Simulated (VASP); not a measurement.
# In3Ga13As16 (P1) in VASP: notebook

In3Ga13As16 is run at these levels: PBEsol, HSE06; tasks: single point, relaxation of volume and atoms at fixed shape.

Program: VASP 6.6.1. These are calculated values, not measurements. Logs are shortened: lines on timing, memory, paths and dates and some standing lists are left out, and cuts for length are marked.

## Step 1: The cell of the first run

The typed cell holds 64 atoms: a = 11.481 Å, b = 11.481 Å, c = 11.481 Å, α = 90.00°, β = 90.00°, γ = 90.00°.

## Step 2: Single point, PBEsol

The input, INCAR:

```
SYSTEM = In3Ga13As16
ALGO = Normal
EDIFF = 1E-6
ENCUT = 520
GGA = PS
ISIF = 2
ISMEAR = -1
ISYM = 0
LASPH = .TRUE.
LCHARG = .FALSE.
LREAL = Auto
LUSENCCL = .FALSE.
LWAVE = .FALSE.
NBANDS = 326
NELM = 80
PREC = Accurate
SIGMA = 0.05
```

The input, KPOINTS:

```
Automatic mesh
0
Gamma
  1 1 1
  0.25 0.25 0.25
```

The input, POSCAR:

```
In3Ga13As16
1.0
   11.4810604609      0.0000000000      0.0000000000
    0.0000000000     11.4810604609      0.0000000000
    0.0000000000      0.0000000000     11.4810604609
Ga In As
26 6 32
Direct
    0.0040350000      0.0040750000      0.9999010000
    0.0046150000      0.0044260000      0.5001450000
    0.0021400000      0.4953290000      0.0010590000
    0.0015930000      0.4955510000      0.4969390000
    0.4955610000      0.0045120000      0.9948210000
    0.4955280000      0.0034890000      0.5033740000
    0.4977670000      0.4955620000      0.9976660000
    0.2497180000      0.2500710000      0.9994380000
    0.2480460000      0.2484330000      0.4994940000
    0.2502570000      0.7505260000      0.9993820000
    0.2475360000      0.7509680000      0.4991620000
    0.7494980000      0.2515810000      0.9972830000
    0.7522630000      0.2497340000      0.5013450000
    0.2482190000      0.0021710000      0.2496220000
    0.2519710000      0.0021210000      0.7492170000
    0.2462850000      0.4977180000      0.2468750000
    0.2499580000      0.4975710000      0.7513600000
    0.7477830000      0.0067140000      0.7494160000
    0.7544130000      0.4925160000      0.2472340000
    0.7498490000      0.4940020000      0.7515320000
    0.0028630000      0.2515120000      0.2494800000
    0.9998560000      0.2498950000      0.7496270000
    0.0062640000      0.7473080000      0.2493320000
    0.4976320000      0.2496550000      0.2473890000
    0.4994660000      0.2482400000      0.7509440000
    0.4959880000      0.7515690000      0.7520780000
    0.4992430000      0.4963800000      0.5008960000
    0.7498550000      0.7486800000      0.9974330000
    0.7534120000      0.7499020000      0.5018350000
    0.7529880000      0.0066810000      0.2495280000
    0.0046330000      0.7502300000      0.7501320000
    0.4953410000      0.7500640000      0.2463780000
    0.1257000000      0.1277520000      0.1255920000
    0.1263640000      0.1255720000      0.6260780000
    0.1261890000      0.6237840000      0.1217130000
    0.1310050000      0.6170150000      0.6178930000
    0.6180090000      0.1311680000      0.1158400000
    0.6235040000      0.1281360000      0.6239760000
    0.6245670000      0.6100540000      0.1249340000
    0.6251770000      0.6244750000      0.6391170000
    0.3728130000      0.3745100000      0.1242130000
    0.3684690000      0.3661450000      0.6314530000
    0.3683450000      0.8834750000      0.1168940000
    0.3725320000      0.8742530000      0.6246610000
    0.8775280000      0.3708190000      0.1231310000
    0.8751540000      0.3746630000      0.6242210000
    0.8887580000      0.8748770000      0.1247600000
    0.8775820000      0.8903770000      0.6264970000
    0.3736490000      0.1259700000      0.3746740000
    0.3732610000      0.1275680000      0.8730790000
    0.3611190000      0.6231520000      0.3736410000
    0.3738170000      0.6247030000      0.8757750000
    0.8847470000      0.1338140000      0.3815950000
    0.8750240000      0.1260860000      0.8757260000
    0.8813840000      0.6177340000      0.3672710000
    0.8772800000      0.6101740000      0.8735470000
    0.1262670000      0.3730370000      0.3733620000
    0.1251660000      0.3735140000      0.8752410000
    0.1249770000      0.8759920000      0.3753490000
    0.1329550000      0.8829330000      0.8802040000
    0.6315260000      0.3665250000      0.3686450000
    0.6233750000      0.3726240000      0.8733530000
    0.6178760000      0.8822370000      0.3803480000
    0.6182610000      0.8829020000      0.8685710000
```

Potentials or basis: VASP PAW PBE potentials, release 64 (Ga_d, In_d, As).

The run is started by

```bash
cat potpaw_PBE.64/Ga_d/POTCAR potpaw_PBE.64/In_d/POTCAR potpaw_PBE.64/As/POTCAR > POTCAR
mpirun -np 1 vasp_std > vasp.out
```

OUTCAR:

```text
SYSTEM = In3Ga13As16
   EDIFF = 1E-6
   ENCUT = 520
   GGA = PS
   ISIF = 2
   ISMEAR = -1
   ISYM = 0
   LASPH = .TRUE.
   LREAL = Auto
   NELM = 80
   PREC = Accurate

 ion  position               nearest neighbor table
   1  0.004  0.004  1.000-  47 2.45  60 2.45  33 2.46  54 2.49
   2  0.005  0.004  0.500-  48 2.44  53 2.44  34 2.45  59 2.48
   3  0.002  0.495  0.001-  56 2.44  58 2.46  45 2.46  35 2.47
   4  0.002  0.496  0.497-  57 2.46  36 2.47  55 2.47  46 2.48
   5  0.496  0.005  0.995-  50 2.43  37 2.45  43 2.46  64 2.46
   6  0.496  0.003  0.503-  63 2.43  49 2.47  38 2.47  44 2.48
[... 56 lines left out ...]
  63  0.618  0.882  0.380-   6 2.43  32 2.58  29 2.58  30 2.59
  64  0.618  0.883  0.869-  26 2.46   5 2.46  18 2.47  28 2.62

IMPORTANT INFORMATION: All symmetrisations will be switched off!
NOSYMM: (Re-)initialisation of all symmetry stuff for point group C_1.

----------------------------------------------------------------------------------------

                                     Primitive cell

  volume of cell :    1513.3731

  direct lattice vectors                    reciprocal lattice vectors
    11.481060461  0.000000000  0.000000000     0.087099968  0.000000000  0.000000000
     0.000000000 11.481060461  0.000000000     0.000000000  0.087099968  0.000000000
     0.000000000  0.000000000 11.481060461     0.000000000  0.000000000  0.087099968

  length of vectors
    11.481060461 11.481060461 11.481060461     0.087099968  0.087099968  0.087099968

  position of ions in fractional coordinates (direct lattice)
     0.004035000  0.004075000  0.999901000
     0.004615000  0.004426000  0.500145000
     0.002140000  0.495329000  0.001059000
     0.001593000  0.495551000  0.496939000
     0.495561000  0.004512000  0.994821000
     0.495528000  0.003489000  0.503374000
[... 56 lines left out ...]
     0.617876000  0.882237000  0.380348000
     0.618261000  0.882902000  0.868571000

  ion indices of the primitive-cell ions
   primitive index   ion index
                 1           1
                 2           2
                 3           3
                 4           4
                 5           5
                 6           6
[... 56 lines left out ...]
                63          63
                64          64

----------------------------------------------------------------------------------------

 KPOINTS: Automatic mesh

Automatic generation of k-mesh.
 Grid dimensions read from file:
 generate k-points for:    1    1    1
[... 47 lines left out ...]
   IBRION =     -1    ionic relax: 0-MD 1-quasi-New 2-CG
   NFREE  =      0    steps in history (QN), initial steepest desc. (CG)
   ISIF   =      2    stress and relaxation
   ISYM   =      0    0-nonsym 1-usesym 2-fastsym
   POTIM  = 0.5000    time-step for ionic-motion
   TEBEG  =    0.0;   TEEND  =   0.0 temperature during run
   PSTRESS=    0.0 pullay stress
   NELECT =     576.0000    total number of electrons
   NUPDOWN=      -1.0000    fix difference up-down
   EMIN   =  10.00;   EMAX   =-10.00  energy-range for DOS
   EFERMI =   0.00;   METHOD = LEGACY
   ISMEAR =    -1;   SIGMA  =   0.05  broadening in eV -4-tet -1-fermi 0-gaus
   EFERMI_NEDOS =   21; number of points for ismear=-14 and -15
   IALGO  =     38    algorithm
   IMIX   =      4    mixing-type and parameters
     AMIX     =   0.40;   BMIX     =  1.00
     AMIX_MAG =   1.60;   BMIX_MAG =  1.00
  volume/ion in A,a.u.               =      23.65       159.57
  Fermi-wavevector in a.u.,A,eV,Ry     =   1.186407  2.241984 19.151034  1.407561
  Thomas-Fermi vector in A             =   2.322580
   LORBIT       =      0    0 simple, 1 ext, 2 COOP (PROOUT), +10 PAW based schemes
   GGA     = PS    functional components
   LHFCALC =     F    Hartree Fock is set to
   AEXX    =    0.0000 exact exchange contribution
   IVDW    =     0    specifies the selected vdW correction
   LEPSILON=     F    determine dielectric tensor
   LRPA    =     F    only Hartree local field effects (RPA)
 non-spin polarized calculation
  energy-cutoff  :      520.00
  volume of cell :     1513.37
 maximum number of plane-waves:     40759
 NGX is ok and might be reduce to    90

 number of electron     576.0000029 magnetization

 Free energy of the ion-electron system (eV)
  ---------------------------------------------------
  ext. energy  EPLUGINS =         0.00000000
  ---------------------------------------------------
  free energy    TOTEN  =      -286.51984617 eV

  energy without entropy =     -286.51981420  energy(sigma->0) =     -286.51983018

 E-fermi :   4.2841     XC(G=0):  -9.6505

 val. band max:        3.6950484075   @ k =   0.2500  -0.2500   0.2500
 cond. band min:       4.8268016797   @ k =  -0.2500   0.2500   0.2500
 fundamental gap:      1.1317532721
 Fermi energy:         4.2840517802

 k-point     1 :       0.2500    0.2500    0.2500
  band No.  band energies     occupation
      1     -10.9823      2.00000
      2     -10.9809      2.00000
      3     -10.9796      2.00000
      4     -10.9756      2.00000
      5     -10.9733      2.00000
      6     -10.9720      2.00000
[... 1201 lines left out ...]
    299       5.9346      0.00000
    300       6.0056      0.00000
 [bands above 300 left out]

------------------------ aborting loop because EDIFF is reached ----------------------------------------

  FORCE on cell =-STRESS in cart. coord.  units (eV):
  Direction    XX          YY          ZZ          XY          YZ          ZX
  --------------------------------------------------------------------------------------
  -------------------------------------------------------------------------------------
  Total        0.3580541      0.6195385      0.1132655     -0.0901551      0.2074464      0.1577929
  in kB        0.3790646      0.6558928      0.1199119     -0.0954453      0.2196193      0.1670521
  external PRESSURE =       0.3849564 kB  Pullay stress =       0.0000000 kB

 VOLUME and BASIS-vectors are now :
 -----------------------------------------------------------------------------
  energy-cutoff  :      520.00
  volume of cell :     1513.37
      direct lattice vectors                 reciprocal lattice vectors
    11.481060461  0.000000000  0.000000000     0.087099968  0.000000000  0.000000000
     0.000000000 11.481060461  0.000000000     0.000000000  0.087099968  0.000000000
     0.000000000  0.000000000 11.481060461     0.000000000  0.000000000  0.087099968

 POSITION                                       TOTAL-FORCE (eV/Angst)
 -----------------------------------------------------------------------------------
      0.04633      0.04679     11.47992        -0.002092      0.012512      0.010867
      0.05299      0.05082      5.74219         0.018013     -0.020598     -0.005344
      0.02457      5.68690      0.01216         0.002896     -0.001940     -0.000363
      0.01829      5.68945      5.70539         0.009239     -0.002735     -0.002713
      5.68957      0.05180     11.42160         0.002649     -0.003369     -0.005485
      5.68919      0.04006      5.77927        -0.013868      0.004874      0.007633
[... 56 lines left out ...]
      7.09387     10.12902      4.36680        -0.004246      0.007970      0.022251
      7.09829     10.13665      9.97212         0.018782      0.016914      0.024441
 -----------------------------------------------------------------------------------
    total drift:                                0.001455      0.003996      0.021844

  FREE ENERGIE OF THE ION-ELECTRON SYSTEM (eV)
  ---------------------------------------------------
  free  energy   TOTEN  =      -286.5198461721 eV

  energy  without entropy=     -286.5198141951  energy(sigma->0) =     -286.51983018
```

Run time: 4.2 min. Hardware: 1 × NVIDIA H100 80GB with 1 thread of AMD EPYC 7R13 (Zen 3), shared host; peak memory 2.7 GiB.

What came out:

```
Free energy            : -286.5198 eV
Pressure               : 0.0 GPa
Largest force          : 0.045 eV/Å
Band gap on the k mesh : 1.13 eV
```

Forces in eV/Å, atoms in the order of the input:
```
Ga  -0.002  0.013  0.011
Ga   0.018 -0.021 -0.005
Ga   0.003 -0.002  0.000
Ga   0.009 -0.003 -0.003
Ga   0.003 -0.003 -0.005
Ga  -0.014  0.005  0.008
Ga  -0.009 -0.010 -0.013
Ga  -0.004  0.000 -0.002
Ga   0.011 -0.016  0.009
Ga  -0.007  0.004 -0.005
Ga   0.007 -0.008  0.005
Ga   0.001 -0.010  0.008
Ga  -0.021  0.011 -0.007
Ga  -0.001 -0.013  0.012
Ga   0.017  0.001 -0.011
Ga  -0.024 -0.002 -0.004
Ga   0.001  0.002 -0.005
Ga  -0.007  0.012  0.004
Ga  -0.011 -0.001 -0.018
Ga  -0.005 -0.038 -0.018
Ga  -0.004  0.010 -0.009
Ga  -0.003  0.005  0.008
Ga   0.010  0.011 -0.004
Ga   0.011 -0.014 -0.008
Ga   0.000  0.002 -0.017
Ga  -0.016  0.018 -0.021
In  -0.018 -0.007 -0.006
In   0.000 -0.008 -0.004
In   0.008 -0.004 -0.028
In  -0.033  0.007 -0.022
In  -0.020 -0.024 -0.018
In  -0.003 -0.013  0.011
As  -0.013  0.008 -0.011
As   0.009  0.009  0.001
As  -0.012 -0.011 -0.002
As   0.007  0.019  0.015
As   0.021  0.007  0.007
As   0.001 -0.005  0.008
As   0.013  0.007  0.024
As  -0.005 -0.006  0.012
As   0.005  0.007 -0.001
As  -0.008  0.003  0.024
As   0.013  0.015  0.013
As   0.006  0.012 -0.010
As   0.002 -0.024 -0.018
As   0.004  0.021  0.026
As   0.009 -0.002 -0.024
As  -0.014  0.013 -0.018
As   0.006  0.002  0.006
As  -0.002  0.007 -0.006
As   0.005  0.021  0.038
As  -0.006 -0.018 -0.003
As  -0.006 -0.015 -0.017
As   0.005 -0.001 -0.001
As   0.015  0.014  0.020
As   0.031  0.006  0.032
As   0.017  0.012 -0.002
As  -0.014 -0.007 -0.005
As  -0.012  0.008  0.005
As  -0.018 -0.036 -0.005
As   0.024 -0.002 -0.008
As   0.006  0.013  0.010
As  -0.004  0.008  0.022
As   0.019  0.017  0.024
```

Caveat: the PAW data sets were made with another functional, which shifts forces and pressure a little; spin-orbit coupling is left out, which moves the levels of the heavy elements; a shifted mesh leaves out Γ, where band edges can lie.

(Part 1 of 2 ends here.)
